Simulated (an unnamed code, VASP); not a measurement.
# Two plane-wave programs on AlN

```
Al N
1.0
     3.07700    0.00000    0.00000
    -1.53850    2.66476    0.00000
     0.00000    0.00000   28.00000
Al N
1 1
Cartesian
  0.0000 1.7765 14.0000
  1.5385 0.8883 14.0000
```

Alike in both runs: task single point; functional PBE; dispersion D3(BJ); k mesh 9 × 9 × 1; occupations gaussian, width 0.02 eV; no spin polarisation.

```csv
,VASP,unnamed code
version,VASP 6.6.1,unnamed code
potentials or method,"VASP PAW PBE potentials, release 64 (Al, N)","scalar-relativistic, plane waves, PAW"
plane-wave cutoff (eV),520,420
valence electrons in the cell,8,8
```

|  | VASP | unnamed code | unnamed code less VASP |
| --- | --- | --- | --- |
| gap on the k mesh at the Fermi level (eV) | 3.04 | 3.04 | 0.000 |
| least direct gap on the mesh (eV) | 3.70 | 3.70 | +0.001 |

Time and hardware:

- unnamed code: 3 s of wall time on 1 thread of an Arm Neoverse V1, started by `dft run input.yaml --threads 1 --pin off --max-ram 3072MiB --backend cpu --events-out ev --progress --plain --runs-dir out`.

Each time is that of a single run on a host shared with other jobs, which can slow it. A time includes anything else that the run computed. The unnamed code was a development build.
